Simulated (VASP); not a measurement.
# WS2 in VASP: single point with PBEsol+D3(BJ)

Aim: the single point of WS2 with PBEsol+D3(BJ).

Program: VASP 6.6.1. These are calculated values, not measurements. Logs are shortened: lines on timing, memory, paths and dates and some standing lists are left out, and cuts for length are marked.

## 1. The cell of the first run

The cell holds a slab with vacuum, 3 atoms: a = 3.120 Å, b = 3.120 Å, c = 24.460 Å, α = 90.00°, β = 90.00°, γ = 120.00°.

## 2. Single point, PBEsol+D3(BJ)

File INCAR:

```
SYSTEM = WS2
PREC = Accurate
ENCUT = 400
EDIFF = 1E-6
ISMEAR = 0
SIGMA = 0.04
LREAL = .False.
LASPH = .True.
NELM = 120
ALGO = Normal
ISIF = 2
LWAVE = .False.
LCHARG = .False.
LDIPOL = .True.
IDIPOL = 3
DIPOL = 0.5 0.5 0.633
GGA = PS
IVDW = 12
NBANDS = 20
GGA_COMPAT = .False.
NELMDL = -8
```

File KPOINTS:

```
regular mesh
0
Gamma
  12 12 1
  0 0 0
```

File POSCAR:

```
WS2
1.0
    3.1203657833      0.0000000000      0.0000000000
   -1.5601828917      2.7023160375      0.0000000000
    0.0000000000      0.0000000000     24.4600000000
S W
2 1
Direct
    0.6666666667      0.3333333333      0.5686320860
    0.6666666667      0.3333333333      0.6971902079
    0.3333333333      0.6666666667      0.6328568830
```

Potentials or basis: VASP PAW PBE potentials, release 64 (S, W_sv).

Launch:

```console
cat potpaw_PBE.64/S/POTCAR potpaw_PBE.64/W_sv/POTCAR > POTCAR
mpirun -np 1 vasp_std > vasp.out
```

OUTCAR:

```text
SYSTEM = WS2
   PREC = Accurate
   ENCUT = 400
   EDIFF = 1E-6
   ISMEAR = 0
   LREAL = .False.
   LASPH = .True.
   NELM = 120
   ISIF = 2
   GGA = PS
   IVDW = 12
   NELMDL = -8
 IVDW          = 12

 ion  position               nearest neighbor table
   1  0.667  0.333  0.569-   3 2.39   3 2.39   3 2.39
   2  0.667  0.333  0.697-   3 2.39   3 2.39   3 2.39
   3  0.333  0.667  0.633-   1 2.39   1 2.39   1 2.39   2 2.39   2 2.39   2 2.39

  LATTYP: Found a hexagonal cell.
 ALAT       =     3.1203657833
 C/A-ratio  =     7.8388245798

  Lattice vectors:

 A1 = (   3.1203657833,   0.0000000000,   0.0000000000)
 A2 = (  -1.5601828917,   2.7023160375,   0.0000000000)
 A3 = (   0.0000000000,   0.0000000000,  24.4600000000)

Analysis of symmetry for initial positions (statically):
=====================================================================
 Subroutine PRICEL returns:
 Original cell was already a primitive cell.

 Routine SETGRP: Setting up the symmetry group for a
 hexagonal supercell.

 Subroutine GETGRP returns: Found  6 space group operations
 (whereof  6 operations were pure point group operations)
 out of a pool of 24 trial point group operations.

The static configuration has the point symmetry C_3v.

Analysis of symmetry for dynamics (positions and initial velocities):
=====================================================================
 Subroutine PRICEL returns:
 Original cell was already a primitive cell.

 Routine SETGRP: Setting up the symmetry group for a
 hexagonal supercell.

 Subroutine GETGRP returns: Found  6 space group operations
 (whereof  6 operations were pure point group operations)
 out of a pool of 24 trial point group operations.

The dynamic configuration has the point symmetry C_3v.

 Subroutine INISYM returns: Found  6 space group operations
 (whereof  6 operations are pure point group operations),
 and found     1 'primitive' translations

----------------------------------------------------------------------------------------

                                     Primitive cell

  volume of cell :     206.2520

  direct lattice vectors                    reciprocal lattice vectors
     3.120365783  0.000000000  0.000000000     0.320475249  0.185026471  0.000000000
    -1.560182892  2.702316038  0.000000000     0.000000000  0.370052942  0.000000000
     0.000000000  0.000000000 24.460000000     0.000000000  0.000000000  0.040883074

  length of vectors
     3.120365783  3.120365783 24.460000000     0.370052942  0.370052942  0.040883074

  position of ions in fractional coordinates (direct lattice)
     0.666666667  0.333333333  0.568632086
     0.666666667  0.333333333  0.697190208
     0.333333333  0.666666667  0.632856883

  ion indices of the primitive-cell ions
   primitive index   ion index
                 1           1
                 2           2
                 3           3

----------------------------------------------------------------------------------------

 KPOINTS: regular mesh

Automatic generation of k-mesh.
 Grid dimensions read from file:
 generate k-points for:   12   12    1

 Generating k-lattice:

  Cartesian coordinates                     Fractional coordinates (reciprocal lattice)
     0.026706271  0.015418873  0.000000000     0.083333333  0.000000000  0.000000000
     0.000000000  0.030837745  0.000000000     0.000000000  0.083333333  0.000000000
     0.000000000  0.000000000  0.040883074     0.000000000  0.000000000  1.000000000

  Length of vectors
     0.030837745  0.030837745  0.040883074

  Shift w.r.t. Gamma in fractional coordinates (k-lattice)
     0.000000000  0.000000000  0.000000000

 Subroutine IBZKPT returns following result:
 ===========================================

 Found     19 irreducible k-points:

 Following reciprocal coordinates:
            Coordinates               Weight
  0.000000  0.000000  0.000000      1.000000
  0.083333  0.000000  0.000000      6.000000
  0.166667  0.000000  0.000000      6.000000
  0.250000  0.000000  0.000000      6.000000
  0.333333 -0.000000  0.000000      6.000000
  0.416667 -0.000000  0.000000      6.000000
[... 11 lines left out ...]
  0.333333  0.250000  0.000000     12.000000
  0.333333  0.333333  0.000000      2.000000
   k-points           NKPTS =     19   k-points in BZ     NKDIM =     19   number of bands    NBANDS=     20
   number of dos      NEDOS =    301   number of ions     NIONS =      3
   total plane-waves  NPLWV =  64000
   dimension x,y,z NGX =    20 NGY =   20 NGZ =  160
   dimension x,y,z NGXF=    40 NGYF=   40 NGZF=  320
   ions per type =               2   1
   NGX,Y,Z   is equivalent  to a cutoff of  10.66, 10.66, 10.87 a.u.
   NGXF,Y,Z  is equivalent  to a cutoff of  21.31, 21.31, 21.75 a.u.
 SYSTEM =  WS2
   PREC   = accura    normal or accurate (medium, high low for compatibility)
   ISTART =      0    job   : 0-new  1-cont  2-samecut
   ICHARG =      2    charge: 1-file 2-atom 10-const
   ISPIN  =      1    spin polarized calculation?
   LNONCOLLINEAR =      F non collinear calculations
   LSORBIT =      F    spin-orbit coupling
   LASPH  =      T    aspherical Exc in radial PAW
   ENCUT  =  400.0 eV  29.40 Ry    5.42 a.u.   5.09  5.09 39.89*2*pi/ulx,y,z
   NELM   =    120;   NELMIN=  2; NELMDL= -8     # of ELM steps
   EDIFF  = 0.1E-05   stopping-criterion for ELM
   LREAL  =      F    real-space projection
   EDIFFG = 0.1E-04   stopping-criterion for IOM
   NSW    =      0    number of steps for IOM
   IBRION =     -1    ionic relax: 0-MD 1-quasi-New 2-CG
   NFREE  =      0    steps in history (QN), initial steepest desc. (CG)
   ISIF   =      2    stress and relaxation
   ISYM   =      2    0-nonsym 1-usesym 2-fastsym
   POTIM  = 0.5000    time-step for ionic-motion
   TEBEG  =    0.0;   TEEND  =   0.0 temperature during run
   PSTRESS=    0.0 pullay stress
   NELECT =      26.0000    total number of electrons
   NUPDOWN=      -1.0000    fix difference up-down
   EMIN   =  10.00;   EMAX   =-10.00  energy-range for DOS
   EFERMI =   0.00;   METHOD = LEGACY
   ISMEAR =     0;   SIGMA  =   0.04  broadening in eV -4-tet -1-fermi 0-gaus
   EFERMI_NEDOS =   21; number of points for ismear=-14 and -15
   IALGO  =     38    algorithm
   IMIX   =      4    mixing-type and parameters
     AMIX     =   0.40;   BMIX     =  1.00
     AMIX_MAG =   1.60;   BMIX_MAG =  1.00
  volume/ion in A,a.u.               =      68.75       463.95
  Fermi-wavevector in a.u.,A,eV,Ry     =   0.820855  1.551192  9.167651  0.673803
  Thomas-Fermi vector in A             =   1.931911
   LORBIT       =      0    0 simple, 1 ext, 2 COOP (PROOUT), +10 PAW based schemes
   GGA     = PS    functional components
   LHFCALC =     F    Hartree Fock is set to
   AEXX    =    0.0000 exact exchange contribution
   IVDW    =    12    specifies the selected vdW correction
   LEPSILON=     F    determine dielectric tensor
   LRPA    =     F    only Hartree local field effects (RPA)
 non-spin polarized calculation
 Gauss-broadening in eV      SIGMA  =   0.04
  energy-cutoff  :      400.00
  volume of cell :      206.25
 maximum number of plane-waves:      3771
   NGX = 11   NGY = 11   NGZ = 79

 dipolmoment           0.000000      0.000000      0.000003 electrons x Angstroem

 number of electron      26.0000009 magnetization

 dipolmoment           0.000000      0.000000     -0.000073 electrons x Angstroem

 Free energy of the ion-electron system (eV)
  ---------------------------------------------------
  ext. energy  EPLUGINS =         0.00000000
  ---------------------------------------------------
  free energy    TOTEN  =       -25.23997164 eV

  energy without entropy =      -25.23997164  energy(sigma->0) =      -25.23997164

 E-fermi :  -2.2805     XC(G=0):  -3.2354

 val. band max:       -2.4729777192   @ k =   0.3333   0.3333   0.0000
 cond. band min:      -0.4828441257   @ k =   0.1667   0.1667   0.0000
 fundamental gap:      1.9901335934
 Fermi energy:        -2.2805376834

 k-point     1 :       0.0000    0.0000    0.0000
  band No.  band energies     occupation
      1     -76.3453      2.00000
      2     -40.6460      2.00000
      3     -40.4205      2.00000
      4     -40.4205      2.00000
      5     -17.4595      2.00000
      6     -15.7609      2.00000
[... 12 lines left out ...]
     19       2.9137      0.00000
     20       3.2158      0.00000

 k-point     2 :       0.0833    0.0000    0.0000
  band No.  band energies     occupation
      1     -76.3437      2.00000
      2     -40.6408      2.00000
      3     -40.4490      2.00000
      4     -40.4271      2.00000
      5     -17.3345      2.00000
      6     -15.7140      2.00000
[... 12 lines left out ...]
     19       3.0578      0.00000
     20       3.4867      0.00000

 k-point     3 :       0.1667    0.0000    0.0000
  band No.  band energies     occupation
      1     -76.3396      2.00000
      2     -40.6266      2.00000
      3     -40.5263      2.00000
      4     -40.4450      2.00000
      5     -16.9777      2.00000
      6     -15.5806      2.00000
[... 12 lines left out ...]
     19       3.4766      0.00000
     20       3.9567      0.00000

 k-point     4 :       0.2500    0.0000    0.0000
  band No.  band energies     occupation
      1     -76.3340      2.00000
      2     -40.6303      2.00000
      3     -40.6072      2.00000
      4     -40.4693      2.00000
      5     -16.4452      2.00000
      6     -15.3837      2.00000
[... 314 lines left out ...]
 k-point    18 :       0.3333    0.2500    0.0000
  band No.  band energies     occupation
      1     -76.3207      2.00000
      2     -40.7620      2.00000
      3     -40.6383      2.00000
      4     -40.5610      2.00000
      5     -14.8422      2.00000
      6     -14.7719      2.00000
[... 12 lines left out ...]
     19       5.4121      0.00000
     20       6.7372      0.00000

 k-point    19 :       0.3333    0.3333    0.0000
  band No.  band energies     occupation
      1     -76.3199      2.00000
      2     -40.7288      2.00000
      3     -40.6888      2.00000
      4     -40.5584      2.00000
      5     -14.7358      2.00000
      6     -14.7214      2.00000
[... 12 lines left out ...]
     19       4.8049      0.00000
     20       6.9125      0.00000

------------------------ aborting loop because EDIFF is reached ----------------------------------------

 vacuum level on the upper side and lower side of the slab       (xc-potential included)        -0.009        -0.007

 Edisp (eV)   -0.75853

 E8    (eV) :    -0.5112

  FORCE on cell =-STRESS in cart. coord.  units (eV):
  Direction    XX          YY          ZZ          XY          YZ          ZX
  --------------------------------------------------------------------------------------
  -------------------------------------------------------------------------------------
  Total       0.18185     0.18185     0.13523    -0.00000    -0.00000     0.00000
  in kB       1.41263     1.41263     1.05048    -0.00000    -0.00000     0.00000
  external pressure =        1.29 kB  Pullay stress =        0.00 kB

 VOLUME and BASIS-vectors are now :
 -----------------------------------------------------------------------------
  energy-cutoff  :      400.00
  volume of cell :      206.25
      direct lattice vectors                 reciprocal lattice vectors
     3.120365783  0.000000000  0.000000000     0.320475249  0.185026471  0.000000000
    -1.560182892  2.702316038  0.000000000     0.000000000  0.370052942  0.000000000
     0.000000000  0.000000000 24.460000000     0.000000000  0.000000000  0.040883074

 POSITION                                       TOTAL-FORCE (eV/Angst)
 -----------------------------------------------------------------------------------
      1.56018      0.90077     13.90874         0.000000      0.000000     -0.075111
      1.56018      0.90077     17.05327        -0.000000     -0.000000      0.029293
     -0.00000      1.80154     15.47968        -0.000000     -0.000000      0.045817
 -----------------------------------------------------------------------------------
    total drift:                                0.000001     -0.000000     -0.000157

  FREE ENERGIE OF THE ION-ELECTRON SYSTEM (eV)
  ---------------------------------------------------
  free  energy   TOTEN  =       -25.9984997870 eV

  energy  without entropy=      -25.9984997870  energy(sigma->0) =      -25.99849979

 vacuum level on the upper side and lower side of the slab         3.195         3.196
```

Run time: 2.4 min. Hardware: 1 thread of AMD EPYC 7R13, shared host; peak memory 0.26 GiB.

What came out:

```
Free energy                : -25.9985 eV
Largest force              : 0.075 eV/Å
Band gap on the k mesh     : 1.99 eV (least direct gap 2.05 eV)
Dispersion energy per atom : -0.253 eV
```

Forces in eV/Å, atoms in the order of the input:
```
S    0.000  0.000 -0.075
S    0.000  0.000  0.029
W    0.000  0.000  0.046
```

Levels at points of the mesh, in eV from the valence-band top:
| k point | band 9 | band 10 | band 11 | band 12 | band 13 | band 14 | band 15 | band 16 | band 17 | band 18 |
| --- | --- | --- | --- | --- | --- | --- | --- | --- | --- | --- |
| (0.00, 0.00, 0.00) | -2.82 | -2.29 | -1.51 | -1.51 | -0.23 | 3.06 | 3.06 | 3.21 | 3.21 | 5.16 |
| (0.50, 0.00, 0.00) | -4.58 | -3.44 | -2.27 | -1.13 | -0.99 | 3.13 | 3.49 | 4.10 | 4.91 | 5.26 |

Caveat: the PAW data sets were made with another functional, which shifts forces and pressure a little; spin-orbit coupling is left out, which moves the levels of the heavy elements.
